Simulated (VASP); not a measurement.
Set up this calculation in VASP 6.6.1, as the native input.

```yaml
Task: single point
Functional: PBEsol
Potentials_or_basis: VASP PAW PBE potentials, release 64 (Hf_pv, N)
Cutoff: 600 eV
k_mesh: 9 × 9 × 9
Occupations: gaussian, width 0.05 eV
Spin: no spin polarisation
Dipole_correction: no
Further_INCAR_settings: ALGO = Normal; EDIFF = 1e-06; NBANDS = 34
```

The structure of Hf3N4 lies in POSCAR:

```
Hf3N4
1.0
    1.6415500000      0.9477493342      8.1773666667
   -1.6415500000      0.9477493342      8.1773666667
    0.0000000000     -1.8954986689      8.1773666666
Hf N
3 4
Direct
    0.2222789518      0.2222789518      0.2222789518
    0.7777210482      0.7777210482      0.7777210482
    0.0000000000      0.0000000000      0.0000000000
    0.6216788115      0.6216788115      0.6216788115
    0.8676081849      0.8676081849      0.8676081849
    0.1323918151      0.1323918151      0.1323918151
    0.3783211885      0.3783211885      0.3783211885
```

These files were run (other wordings do the same):

INCAR

```
SYSTEM = Hf3N4
  PREC = Accurate
  ENCUT = 600
  EDIFF = 1E-6
  ISMEAR = 0
  SIGMA = 0.05
  LREAL = .FALSE.
  LASPH = .TRUE.
  NELM = 120
  ALGO = Normal
  ISIF = 2
  LWAVE = .FALSE.
  LCHARG = .FALSE.
  GGA = PS
  NBANDS = 34
  GGA_COMPAT = .FALSE.
```

KPOINTS

```
Automatic mesh
0
G
  9 9 9
  0 0 0
```

Potentials or basis: VASP PAW PBE potentials, release 64 (Hf_pv, N).

The run is started by

```sh
$ cat potpaw_PBE.64/Hf_pv/POTCAR potpaw_PBE.64/N/POTCAR > POTCAR
$ mpirun -np 1 vasp_std > vasp.out
```

Results of the run:

```json
{
 "Pressure": "21.8 GPa",
 "Largest force": "0.982 eV/Å",
 "Band gap on the k mesh": "1.05 eV (least direct gap 1.54 eV)"
}
```

Caveat: the stress differs along the axes, from 14 to 26 GPa; the PAW data sets were made with another functional, which shifts forces and pressure a little; spin-orbit coupling is left out, which moves the levels of the heavy elements.

Wall time 46 min on 1 thread of Oxide Virtual Turin-like Processor (shared host), peak memory 0.77 GiB.
